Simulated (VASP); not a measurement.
# YSbS5 (P4/mmm) in VASP: relaxation of cell and atoms with PBE

Aim: the relaxation of cell and atoms of YSbS5 with PBE.

Program: VASP 6.6.1. These are calculated values, not measurements. Logs are shortened: lines on timing, memory, paths and dates and some standing lists are left out, and cuts for length are marked.

### Step 1. The cell of the first run

The structure is tetragonal, space group P4/mmm (No. 123). The conventional cell has a = 4.456 Å, b = 4.456 Å, c = 8.003 Å, α = 90.00°, β = 90.00°, γ = 90.00°. Y (site symmetry 4/mmm) has 8 S at 2.76 Å within 3.6 Å. Within 4.1 Å of Sb (site symmetry 4/mmm) lie 12 S at 3.15 to 3.26 Å. Within 4.1 Å of S (site symmetry 4/mmm) lie 4 Sb at 3.15 Å and 8 S at 3.26 Å and 2 Y at 4.00 Å. Within 3.6 Å of S (site symmetry 2mm) lie 2 Y at 2.76 Å and 7 S at 3.15 to 3.26 Å and 2 Sb at 3.26 Å.

The cell was generated, and may not be a known phase.

### Step 2. Relaxation of cell and atoms, PBE

File INCAR:

```
SYSTEM = YSbS5
ALGO = Normal ; EDIFF = 1E-7
EDIFFG = -0.04 ; ENCUT = 500
GGA = PE ; GGA_COMPAT = .False.
IBRION = 2 ; ISIF = 3
ISMEAR = 0 ; LASPH = .True.
LCHARG = .False. ; LREAL = .False.
LWAVE = .False. ; NELM = 120
NELMIN = 4 ; NSW = 90
PREC = Accurate ; SIGMA = 0.1
```

File KPOINTS:

```
k-points
0
Gamma
  4 4 2
  0 0 0
```

File POSCAR:

```
YSbS5
1.0
    4.4556692400      0.0000000000      0.0000000000
    0.0000000000      4.4556692400      0.0000000000
    0.0000000000      0.0000000000      8.0028752700
Y Sb S
1 1 5
Direct
    0.0000000000      0.0000000000      0.5000000000
    0.5000000000      0.5000000000      0.0000000000
    0.0000000000      0.0000000000      0.0000000000
    0.5000000000      0.0000000000      0.7029939900
    0.0000000000      0.5000000000      0.7029939900
    0.5000000000      0.0000000000      0.2970060100
    0.0000000000      0.5000000000      0.2970060100
```

Potentials or basis: VASP PAW PBE potentials, release 64 (Y_sv, Sb_d_GW, S).

Started as:

```
$ cat potpaw_PBE.64/Y_sv/POTCAR potpaw_PBE.64/Sb_d_GW/POTCAR potpaw_PBE.64/S/POTCAR > POTCAR
$ mpirun -np 1 vasp_std > vasp.out
```

OUTCAR:

```text
SYSTEM = YSbS5
   EDIFF = 1E-7
   EDIFFG = -0.04
   ENCUT = 500
   GGA = PE
   IBRION = 2
   ISIF = 3
   ISMEAR = 0
   LASPH = .True.
   LREAL = .False.
   NELM = 120
   NELMIN = 4
   NSW = 90
   PREC = Accurate

 ion  position               nearest neighbor table
   1  0.000  0.000  0.500-   4 2.76   5 2.76   6 2.76   7 2.76   5 2.76   7 2.76   4 2.76   6 2.76

   2  0.500  0.500  0.000-
   3  0.000  0.000  0.000-
   4  0.500  0.000  0.703-   1 2.76   1 2.76
   5  0.000  0.500  0.703-   1 2.76   1 2.76
   6  0.500  0.000  0.297-   1 2.76   1 2.76
   7  0.000  0.500  0.297-   1 2.76   1 2.76

  LATTYP: Found a simple tetragonal cell.
 ALAT       =     4.4556692400
 C/A-ratio  =     1.7961107162

  Lattice vectors:

 A1 = (   4.4556692400,   0.0000000000,   0.0000000000)
 A2 = (   0.0000000000,   4.4556692400,   0.0000000000)
 A3 = (   0.0000000000,   0.0000000000,   8.0028752700)

Analysis of symmetry for initial positions (statically):
=====================================================================
 Subroutine PRICEL returns:
 Original cell was already a primitive cell.

 Routine SETGRP: Setting up the symmetry group for a
 simple tetragonal supercell.

 Subroutine GETGRP returns: Found 16 space group operations
 (whereof 16 operations were pure point group operations)
 out of a pool of 16 trial point group operations.

The static configuration has the point symmetry D_4h.

Analysis of symmetry for dynamics (positions and initial velocities):
=====================================================================
 Subroutine PRICEL returns:
 Original cell was already a primitive cell.

 Routine SETGRP: Setting up the symmetry group for a
 simple tetragonal supercell.

 Subroutine GETGRP returns: Found 16 space group operations
 (whereof 16 operations were pure point group operations)
 out of a pool of 16 trial point group operations.

The dynamic configuration has the point symmetry D_4h.

 Subroutine INISYM returns: Found 16 space group operations
 (whereof 16 operations are pure point group operations),
 and found     1 'primitive' translations

----------------------------------------------------------------------------------------

                                     Primitive cell

  volume of cell :     158.8810

  direct lattice vectors                    reciprocal lattice vectors
     4.455669240  0.000000000  0.000000000     0.224433176  0.000000000  0.000000000
     0.000000000  4.455669240  0.000000000     0.000000000  0.224433176  0.000000000
     0.000000000  0.000000000  8.002875270     0.000000000  0.000000000  0.124955090

  length of vectors
     4.455669240  4.455669240  8.002875270     0.224433176  0.224433176  0.124955090

  position of ions in fractional coordinates (direct lattice)
     0.000000000  0.000000000  0.500000000
     0.500000000  0.500000000  0.000000000
     0.000000000  0.000000000  0.000000000
     0.500000000  0.000000000  0.702993990
     0.000000000  0.500000000  0.702993990
     0.500000000  0.000000000  0.297006010
     0.000000000  0.500000000  0.297006010

  ion indices of the primitive-cell ions
   primitive index   ion index
                 1           1
                 2           2
                 3           3
                 4           4
                 5           5
                 6           6
                 7           7

----------------------------------------------------------------------------------------

 KPOINTS: k-points

Automatic generation of k-mesh.
 Grid dimensions read from file:
 generate k-points for:    4    4    2

 Generating k-lattice:

  Cartesian coordinates                     Fractional coordinates (reciprocal lattice)
     0.056108294  0.000000000  0.000000000     0.250000000  0.000000000  0.000000000
     0.000000000  0.056108294  0.000000000     0.000000000  0.250000000  0.000000000
     0.000000000  0.000000000  0.062477545     0.000000000  0.000000000  0.500000000

  Length of vectors
     0.056108294  0.056108294  0.062477545

  Shift w.r.t. Gamma in fractional coordinates (k-lattice)
     0.000000000  0.000000000  0.000000000

 Subroutine IBZKPT returns following result:
 ===========================================

 Found     12 irreducible k-points:

 Following reciprocal coordinates:
            Coordinates               Weight
  0.000000  0.000000  0.000000      1.000000
  0.250000  0.000000  0.000000      4.000000
  0.500000  0.000000  0.000000      2.000000
  0.250000  0.250000  0.000000      4.000000
  0.500000  0.250000  0.000000      4.000000
  0.500000  0.500000  0.000000      1.000000
  0.000000  0.000000  0.500000      1.000000
  0.250000  0.000000  0.500000      4.000000
  0.500000  0.000000  0.500000      2.000000
  0.250000  0.250000  0.500000      4.000000
  0.500000  0.250000  0.500000      4.000000
  0.500000  0.500000  0.500000      1.000000
   k-points           NKPTS =     12   k-points in BZ     NKDIM =     12   number of bands    NBANDS=     33
   number of dos      NEDOS =    301   number of ions     NIONS =      7
   total plane-waves  NPLWV =  61440
   dimension x,y,z NGX =    32 NGY =   32 NGZ =   60
   dimension x,y,z NGXF=    64 NGYF=   64 NGZF=  120
   ions per type =               1   1   5
   NGX,Y,Z   is equivalent  to a cutoff of  11.94, 11.94, 12.46 a.u.
   NGXF,Y,Z  is equivalent  to a cutoff of  23.88, 23.88, 24.93 a.u.
 SYSTEM =  YSbS5
   PREC   = accura    normal or accurate (medium, high low for compatibility)
   ISTART =      0    job   : 0-new  1-cont  2-samecut
   ICHARG =      2    charge: 1-file 2-atom 10-const
   ISPIN  =      1    spin polarized calculation?
   LNONCOLLINEAR =      F non collinear calculations
   LSORBIT =      F    spin-orbit coupling
   LASPH  =      T    aspherical Exc in radial PAW
   ENCUT  =  500.0 eV  36.75 Ry    6.06 a.u.   8.12  8.12 14.59*2*pi/ulx,y,z
   NELM   =    120;   NELMIN=  4; NELMDL= -5     # of ELM steps
   EDIFF  = 0.1E-06   stopping-criterion for ELM
   LREAL  =      F    real-space projection
   EDIFFG = -.4E-01   stopping-criterion for IOM
   NSW    =     90    number of steps for IOM
   IBRION =      2    ionic relax: 0-MD 1-quasi-New 2-CG
   NFREE  =      1    steps in history (QN), initial steepest desc. (CG)
   ISIF   =      3    stress and relaxation
   ISYM   =      2    0-nonsym 1-usesym 2-fastsym
   POTIM  = 0.5000    time-step for ionic-motion
   TEBEG  =    0.0;   TEEND  =   0.0 temperature during run
   PSTRESS=    0.0 pullay stress
   NELECT =      56.0000    total number of electrons
   NUPDOWN=      -1.0000    fix difference up-down
   EMIN   =  10.00;   EMAX   =-10.00  energy-range for DOS
   EFERMI =   0.00;   METHOD = LEGACY
   ISMEAR =     0;   SIGMA  =   0.10  broadening in eV -4-tet -1-fermi 0-gaus
   EFERMI_NEDOS =   21; number of points for ismear=-14 and -15
   IALGO  =     38    algorithm
   IMIX   =      4    mixing-type and parameters
     AMIX     =   0.40;   BMIX     =  1.00
     AMIX_MAG =   1.60;   BMIX_MAG =  1.00
  volume/ion in A,a.u.               =      22.70       153.17
  Fermi-wavevector in a.u.,A,eV,Ry     =   1.156414  2.185307 18.194996  1.337294
  Thomas-Fermi vector in A             =   2.293035
   LORBIT       =      0    0 simple, 1 ext, 2 COOP (PROOUT), +10 PAW based schemes
   GGA     = PE    functional components
   LHFCALC =     F    Hartree Fock is set to
   AEXX    =    0.0000 exact exchange contribution
   IVDW    =     0    specifies the selected vdW correction
   LEPSILON=     F    determine dielectric tensor
   LRPA    =     F    only Hartree local field effects (RPA)
 conjugate gradient relaxation of ions
 non-spin polarized calculation
 Gauss-broadening in eV      SIGMA  =   0.10
  energy-cutoff  :      500.00
  volume of cell :      158.88
 maximum number of plane-waves:      4072
   NGX = 17   NGY = 17   NGZ = 29

--------------------------------------- Ionic step        1  -------------------------------------------

 number of electron      55.9999999 magnetization

 Free energy of the ion-electron system (eV)
  ---------------------------------------------------
  ext. energy  EPLUGINS =         0.00000000
  ---------------------------------------------------
  free energy    TOTEN  =       -31.72507612 eV

  energy without entropy =      -31.69199016  energy(sigma->0) =      -31.70853314

------------------------ aborting loop because EDIFF is reached ----------------------------------------

  FORCE on cell =-STRESS in cart. coord.  units (eV):
  Direction    XX          YY          ZZ          XY          YZ          ZX
  --------------------------------------------------------------------------------------
  -------------------------------------------------------------------------------------
  Total       -3.5685274     -3.5685274     -2.0966646      0.0000000      0.0000000      0.0000000
  in kB      -35.9855120    -35.9855120    -21.1430486      0.0000000      0.0000000      0.0000000
  external PRESSURE =     -31.0380242 kB  Pullay stress =       0.0000000 kB
[... 104 lines left out ...]
  FREE ENERGIE OF THE ION-ELECTRON SYSTEM (eV)
  ---------------------------------------------------
  free  energy   TOTEN  =       -31.8902563176 eV

  energy  without entropy=      -31.8551369459  energy(sigma->0) =      -31.87269663

 E-fermi :   5.1128     XC(G=0): -10.0190

 val. band max:        5.0962882387   @ k =   0.5000   0.2500   0.5000
 cond. band min:       5.1675941371   @ k =   0.2500   0.0000   0.5000
 fundamental gap:      0.0713058984
 Fermi energy:         5.1128257842

 k-point     1 :       0.0000    0.0000    0.0000
  band No.  band energies     occupation
      1     -37.2764      2.00000
      2     -25.0147      2.00000
      3     -24.9972      2.00000
      4     -24.9972      2.00000
      5     -24.9893      2.00000
      6     -24.9745      2.00000
[... 421 lines left out ...]
     32       7.7628      0.00000
     33       9.9107      0.00000

 E-fermi :   4.6715     XC(G=0):  -9.6273

 val. band max:        4.5443154085   @ k =   0.2500   0.0000   0.5000
 cond. band min:       4.7051452912   @ k =   0.2500   0.0000   0.5000
 fundamental gap:      0.1608298827
 Fermi energy:         4.6714555187

 k-point     1 :       0.0000    0.0000    0.0000
  band No.  band energies     occupation
      1     -37.9528      2.00000
      2     -25.0001      2.00000
      3     -24.9843      2.00000
      4     -24.8564      2.00000
      5     -24.8564      2.00000
      6     -24.8366      2.00000
[... 421 lines left out ...]
     32       7.9197      0.00000
     33       8.9253      0.00000

[... ionic steps 4 to 21 ...]

--------------------------------------- Ionic step       22  -------------------------------------------

 number of electron      56.0000027 magnetization

------------------------ aborting loop because EDIFF is reached ----------------------------------------
[... 77 lines left out ...]
--------------------------------------- Ionic step       24  -------------------------------------------

 number of electron      56.0000030 magnetization

 Free energy of the ion-electron system (eV)
  ---------------------------------------------------
  ext. energy  EPLUGINS =         0.00000000
  ---------------------------------------------------
  free energy    TOTEN  =       -33.35428656 eV

  energy without entropy =      -33.33109517  energy(sigma->0) =      -33.34269086

 E-fermi :   4.2894     XC(G=0):  -9.4812

 val. band max:        4.2357659112   @ k =   0.5000   0.5000   0.5000
 cond. band min:       4.3154484401   @ k =   0.2500   0.0000   0.5000
 fundamental gap:      0.0796825289
 Fermi energy:         4.2894378306

 k-point     1 :       0.0000    0.0000    0.0000
  band No.  band energies     occupation
      1     -38.1552      2.00000
      2     -25.3551      2.00000
      3     -25.3396      2.00000
      4     -25.2183      2.00000
      5     -25.2183      2.00000
      6     -25.1965      2.00000
[... 455 lines left out ...]
  FREE ENERGIE OF THE ION-ELECTRON SYSTEM (eV)
  ---------------------------------------------------
  free  energy   TOTEN  =       -33.3542865582 eV

  energy  without entropy=      -33.3310951686  energy(sigma->0) =      -33.34269086

 reached required accuracy - stopping structural energy minimisation
```

It took 12 min on 1 thread of AMD EPYC 9R45 (Zen 5), shared host; peak memory 0.26 GiB.

What came out:

* Free energy: -33.3543 eV
* Relaxed volume: 23.53 Å³/atom
* Relaxed cell: a = 3.837 Å, b = 3.837 Å, c = 11.189 Å, α = 90.00°, β = 90.00°, γ = 90.00°
* Space group after relaxing (to 0.1 Å): P4/mmm (No. 123)
* Energy gained by relaxing: 232.7 meV/atom
* Ionic steps: 24
* Pressure after relaxing: 0.0 GPa
* Largest force after relaxing: 0.008 eV/Å
* Band gap on the k mesh: zero (bands 28 and 29 overlap by 2.90 eV)

Forces in eV/Å, atoms in the order of the input:
```
Y    0.000  0.000  0.000
Sb   0.000  0.000  0.000
S    0.000  0.000  0.000
S    0.000  0.000 -0.008
S    0.000  0.000 -0.008
S    0.000  0.000  0.008
S    0.000  0.000  0.008
```

Stress tensor (GPa, compression positive):
```
-0.15  0.00  0.00
 0.00 -0.15  0.00
 0.00  0.00  0.26
```

Step by step:
```
step  energy change (eV)  largest force (eV/Å)  pressure (GPa)  volume (Å³)
   1              0.0000                0.5343           -3.10       158.88
   2             -0.1598                0.6318            0.51       148.98
   3             -0.1652                0.6477            1.45       146.90
   4             -0.3150                0.3920            1.40       145.49
   5             -0.4742                0.8265            1.56       140.97
   6             -0.5022                0.4131            1.37       142.51
   7             -0.6194                0.6837            0.25       143.36
   8             -0.6796                1.1848           -2.07       145.00
   9             -0.7057                1.0084           -1.33       144.43
  10             -0.8740                0.9531           -0.79       142.70
  11             -0.9650                0.9571            0.84       139.97
  12             -1.1190                0.7691            0.70       141.10
  13             -1.3788                0.1217            0.97       144.53
  14             -1.3936                0.0920            1.20       145.61
  15             -1.4635                0.0585           -0.68       151.50
  16             -1.4724                0.1712           -1.83       155.98
  17             -1.5146                0.1839           -0.91       155.96
  18             -1.5668                0.1996            0.91       155.64
  19             -1.5905                0.1887            0.84       158.60
  20             -1.5952                0.1836            0.85       160.14
  21             -1.6243                0.1268           -0.51       165.24
  22             -1.6244                0.1254           -0.54       165.39
  23             -1.6291                0.0099            0.06       164.62
  24             -1.6292                0.0080           -0.01       164.72
```

Final structure:
```yaml
crystal:
  lattice:
    - [3.83677, 0.00000, 0.00000]
    - [0.00000, 3.83677, 0.00000]
    - [0.00000, 0.00000, 11.18938]
  atoms:
    - { symbol: Y, position: [0.00000, 0.00000, 0.50000] }
    - { symbol: Sb, position: [0.50000, 0.50000, 0.00000] }
    - { symbol: S, position: [0.00000, 0.00000, 0.00000] }
    - { symbol: S, position: [0.50000, 0.00000, 0.67841] }
    - { symbol: S, position: [0.00000, 0.50000, 0.67841] }
    - { symbol: S, position: [0.50000, 0.00000, 0.32159] }
    - { symbol: S, position: [0.00000, 0.50000, 0.32159] }
```

Levels at points of the mesh, in eV from the Fermi level:
| k point | band 25 | band 26 | band 27 | band 28 | band 29 | band 30 |
| --- | --- | --- | --- | --- | --- | --- |
| (0.00, 0.00, 0.00) | -2.12 | -0.41 | 0.49 | 1.28 | 1.28 | 1.56 |
| (0.50, 0.00, 0.00) | -2.00 | -1.83 | -1.80 | -1.64 | -1.52 | -0.42 |
| (0.50, 0.50, 0.00) | -2.32 | -1.98 | 0.16 | 0.90 | 1.98 | 2.68 |
| (0.00, 0.00, 0.50) | -2.12 | -0.42 | 0.50 | 1.28 | 1.28 | 1.70 |
| (0.50, 0.00, 0.50) | -2.19 | -2.01 | -1.83 | -1.71 | -1.62 | -0.41 |
| (0.50, 0.50, 0.50) | -2.38 | -2.00 | -0.05 | 1.22 | 1.98 | 2.68 |

Caveat: the k points lie up to 0.41 Å⁻¹ apart in the final cell, too coarse for converged energies and pressures of a metal; a cell axis changed by over 15 % at a fixed basis, so the end point is rough; spin-orbit coupling is left out, which moves the levels of the heavy elements; this functional lacks dispersion, which binds layers or chains, so the pressure and a relaxed spacing across them are unreliable.

The gap in the log of VASP goes by the Fermi energy; the results here count the filled bands.